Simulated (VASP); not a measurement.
# La: single point with PBE

La:

```
CELL_PARAMETERS angstrom
5.94214 0.00000 0.00000
-2.97107 5.14604 0.00000
0.00000 0.00000 3.62544
ATOMIC_POSITIONS crystal
La 0.00000 0.00000 0.00000
La 0.33333 0.66667 0.50000
La 0.66667 0.33333 0.50000
```

This isn't the form of La at room conditions, which is double hcp.

* Program: VASP 6.6.1
* Task: single point
* Functional: PBE
* Potentials or basis: VASP PAW PBE potentials, release 64 (La)
* Cutoff: 520 eV
* k mesh: 6 × 6 × 9
* Occupations: fermi-dirac, width 0.08 eV
* Spin: no spin polarisation

The pressure is 0.2 GPa and the band gap on the k mesh is zero (an odd number of electrons rules out a gap without spin polarisation).

Levels at points of the mesh, in eV from the Fermi level:
| k point | band 14 | band 15 | band 16 | band 17 | band 18 | band 19 | band 20 | band 21 |
| --- | --- | --- | --- | --- | --- | --- | --- | --- |
| (0.00, 0.00, 0.00) | -1.41 | 0.38 | 0.59 | 0.59 | 0.60 | 0.60 | 1.04 | 1.51 |
| (0.50, 0.00, 0.00) | -1.35 | -1.25 | -0.09 | -0.05 | 0.15 | 0.41 | 1.28 | 1.44 |

Run time: 3.2 min on 1 thread of Oxide Virtual Turin-like Processor, on a shared host, peak memory 0.26 GiB.

Caveat: spin-orbit coupling is left out, which moves the levels of the heavy elements.
